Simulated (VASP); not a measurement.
PaS:

```
Pa S
1.0
     3.51658    0.00000    0.00000
     0.00000    3.51658    0.00000
     0.00000    0.00000    3.51658
Pa S
1 1
Cartesian
  0.0000 0.0000 0.0000
  1.7583 1.7583 1.7583
```

Base run:

```yaml
Program: VASP 6.6.1
Functional: PBE
Potentials_or_basis: VASP PAW PBE potentials, release 64 (Pa, S)
Cutoff: 520 eV
k_mesh: 6 × 6 × 6
Occupations: gaussian, width 0.05 eV
Spin: collinear spin
Starting_moments: "[1.59, 0.0] μB"
Hubbard_terms: Pa f U = 3.0 eV
```

Its results: pressure -6.2 GPa; net moment 1.01 μB per cell; site moments Pa +0.95; S -0.03 μB.

Task: The run is repeated on the same cell with these changes: k mesh from 6 × 6 × 6 to 8 × 8 × 8; moments at the start from [1.59, 0.0] to [1.01, 0.0]. What comes out?

Result: Pressure -5.2 GPa; net moment 1.36 μB per cell; site moments Pa +1.21; S -0.04 μB.

Caveats: the cell stands under tension.

Time and hardware: of two timed runs behind this (PBE+U single point; inputs of 2 atoms), the shorter took 18 s of wall time and the longer 31 s, on one MPI rank of Intel Xeon 6975P-C (Granite Rapids). The hosts were shared with other jobs, which can slow a run.
